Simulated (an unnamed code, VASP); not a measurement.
**Al3Cu: VASP beside the unnamed code**

The input POSCAR:

```
Al3Cu
1.0
    2.7556511709      0.0068593713      0.0121407218
    0.0068593713      2.8282971855      0.0047033599
    0.0328311123      0.0127188925      7.5882174053
Al Cu
3 1
Direct
   -0.0228853893     -0.0222252180      0.4968470408
    0.4830251217      0.4898903899      0.2382610015
    0.4760903076      0.5384974517      0.7670720734
    0.0095014776      0.0128975920      0.0065834851
```

Contents of INCAR.step1:

```
ALGO = Normal ; EDIFF = 1E-4
ENCUT = 520 ; GGA = PE
ISMEAR = 0 ; LASPH = T
LCHARG = F ; LREAL = F
LWAVE = T ; NBANDS = 18
NELM = 100 ; PREC = Accurate
SIGMA = 0.1
```

The input INCAR.step2:

```
ALGO = Normal ; EDIFF = 1E-7
ENCUT = 520 ; ISIF = 2
ISMEAR = 0 ; ISTART = 1
LASPH = T ; LCHARG = T
LELF = T ; LMIXTAU = T
LREAL = F ; LVHAR = T
LWAVE = F ; METAGGA = R2SCAN
NBANDS = 18 ; NELM = 100
PREC = Accurate ; SIGMA = 0.1
```

KPOINTS

```
k-points
0
Gamma
  4 4 2
```

Input for the unnamed code:

```yaml
crystal:
  lattice:
    - [2.7556511709, 0.0068593713, 0.0121407218]
    - [0.0068593713, 2.8282971855, 0.0047033599]
    - [0.0328311123, 0.0127188925, 7.5882174053]
  atoms:
    - { symbol: Al, position: [-0.0228853893, -0.022225218, 0.4968470408] }
    - { symbol: Al, position: [0.4830251217, 0.4898903899, 0.2382610015] }
    - { symbol: Al, position: [0.4760903076, 0.5384974517, 0.7670720734] }
    - { symbol: Cu, position: [0.0095014776, 0.012897592, 0.0065834851] }
basis:
  ecutwfc: 500
kpoints:
  mp_grid: { grid: [4, 4, 2] }
hamiltonian:
  xc: r2scan
scf:
  occupations: { method: gaussian, width: 0.1 }
output:
  forces: true
  stress: true
  eigenvalues: true
```

Change from the starting cell: kmesh displaced: [4, 4, 2] Gamma-centred.

Alike in both runs: task single point; functional r2SCAN; k mesh 4 × 4 × 2; occupations gaussian, width 0.1 eV; no spin polarisation.

|  | VASP | unnamed code |
| --- | --- | --- |
| version | VASP 6.6.1 | unnamed code |
| potentials or method | VASP PAW PBE potentials, release 64 (Al, Cu), cutoff 520 eV | scalar-relativistic, plane waves, PAW |
| valence electrons in the cell | 20 | 28 |

VASP gave:

| Property | Result |
| --- | --- |
| gap on the k mesh at the Fermi level (eV) | none |
| pressure (GPa) | -1.3 |
| traceless stress, the component that is largest in VASP (GPa) | -6.21 |
| rms of the force components (eV/Å) | 0.151 |

Estimate the unnamed code's values.

gap on the k mesh at the Fermi level (eV): none; pressure (GPa): -1.2; traceless stress, the component that is largest in VASP (GPa): -6.18; rms of the force components (eV/Å): 0.147.

VASP's potentials were made for PBE, not for r2SCAN. Atom by atom the forces differ by 0.013 eV/Å (rms over components). A gap of «none» marks a metal or a gap that the smearing closes. VASP's potentials hold 20 valence electrons a cell and the unnamed code's 28, so a difference there can come from the potentials and not from the codes.

The k mesh is coarse, so the values compare programs but aren't converged.

Time and hardware:

- unnamed code: 17 s of wall time on 1 thread of an AMD EPYC (Zen 3), started by `dft run input.yaml --threads 1 --pin off --max-ram 2560MiB --backend cpu --events-out ev --progress --plain --runs-dir out`.

Each time is that of a single run on a shared host, so it is rough. A time includes anything else that the run computed. The unnamed code was a development build. These times show the scale of the cost.
